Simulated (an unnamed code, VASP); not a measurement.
**Ti2Cd in VASP and in the unnamed code**

Contents of INCAR:

```
PREC     = Accurate       # precision mode
ENCUT    = 520            # plane-wave cutoff, eV
EDIFF    = 1E-7           # SCF threshold, eV
ISMEAR   = -1             # smearing method
SIGMA    = 0.08           # smearing width, eV
LREAL    = F              # projectors in reciprocal space
LASPH    = T              # aspherical terms in the spheres
NELM     = 60             # most SCF steps
ALGO     = Normal         # electronic algorithm
ISIF     = 2              # what is computed and relaxed
LWAVE    = F              # write WAVECAR
LCHARG   = T              # write CHGCAR
LELF     = T              # ELF
LVHAR    = T            
NBANDS   = 25             # bands
```

File KPOINTS:

```
regular mesh
0
Gamma
  16 16 16
```

POSCAR

```
Ti2Cd
1.0
   -1.4277089943      1.4277089943      6.6875583608
    1.4277089943     -1.4277089943      6.6875583608
    1.4277089943      1.4277089943     -6.6875583608
Ti Cd
2 1
Direct
    0.3240000000      0.3240000000      0.0000000000
    0.6760000000      0.6760000000      0.0000000000
    0.0000000000      0.0000000000      0.0000000000
```

Input for the unnamed code:

```yaml
crystal:
  lattice:
    - [-1.4277089943, 1.4277089943, 6.6875583608]
    - [1.4277089943, -1.4277089943, 6.6875583608]
    - [1.4277089943, 1.4277089943, -6.6875583608]
  atoms:
    - { symbol: Ti, position: [0.324, 0.324, 0.0] }
    - { symbol: Ti, position: [0.676, 0.676, 0.0] }
    - { symbol: Cd, position: [0.0, 0.0, 0.0] }
kpoints:
  mp_grid: { grid: [16, 16, 16] }
  band_path:
    path:
      - [0.0, 0.0, 0.0]
      - [0.0, 0.0, 0.5]
      - [0.25, 0.25, 0.25]
      - [0.0, 0.5, 0.0]
      - [0.0, 0.0, 0.0]
      - [0.5, 0.5, -0.5]
      - [0.2613942103, 0.7386057897, -0.2613942103]
      - [-0.2613942103, 0.2613942103, 0.2613942103]
      - [0.0, 0.0, 0.0]
    npoints: 5
scf:
  occupations: { method: fermi_dirac, width: 0.08 }
hamiltonian:
  xc: lda
  pseudopotentials: { kind: all_electron, lapw: { basis_error: 0.001 } }
output:
  forces: true
  stress: true
  eigenvalues: true
```

Change from the starting cell: volume scaled by 0.99.

Alike in both runs: task single point; functional LDA; k mesh 16 × 16 × 16; occupations fermi-dirac, width 0.08 eV; no spin polarisation.

```csv
,VASP,unnamed code
version,VASP 6.6.1,unnamed code
potentials or method,"VASP PAW LDA potentials, release 64 (Ti_sv, Cd), cutoff 520 eV","all-electron LAPW, scalar-relativistic"
```

```csv
,VASP,unnamed code,unnamed code less VASP
pressure (GPa),-6.9,-7.2,-0.34
"traceless stress, the component that is largest in VASP (GPa)",0.13,0.15,+0.021
rms of the force components (eV/Å),0.109,0.099,-0.0100
```

LDA's correlation is that of Perdew and Zunger in VASP and of Perdew and Wang (1992) in the unnamed code. Atom by atom the forces differ by 0.010 eV/Å (rms over components). The unnamed code ran all-electron here, and VASP with PAW potentials.

Cost of the runs:

|  | VASP | unnamed code |
| --- | --- | --- |
| wall time | not given | 144 s |
| run on | 1 core | 1 thread |
| processor | Intel Xeon 6975P-C (Granite Rapids) | Arm Neoverse V1 |
| launch command | `mpirun -np 1 vasp_std > vasp.out` | `dft run input.yaml --threads 1 --pin off --max-ram 4096MiB --backend cpu --events-out ev --progress --plain --runs-dir out` |

Each run was timed once on a shared host, so it is rough. A run may also have computed things that aren't shown. The unnamed code was a development build.
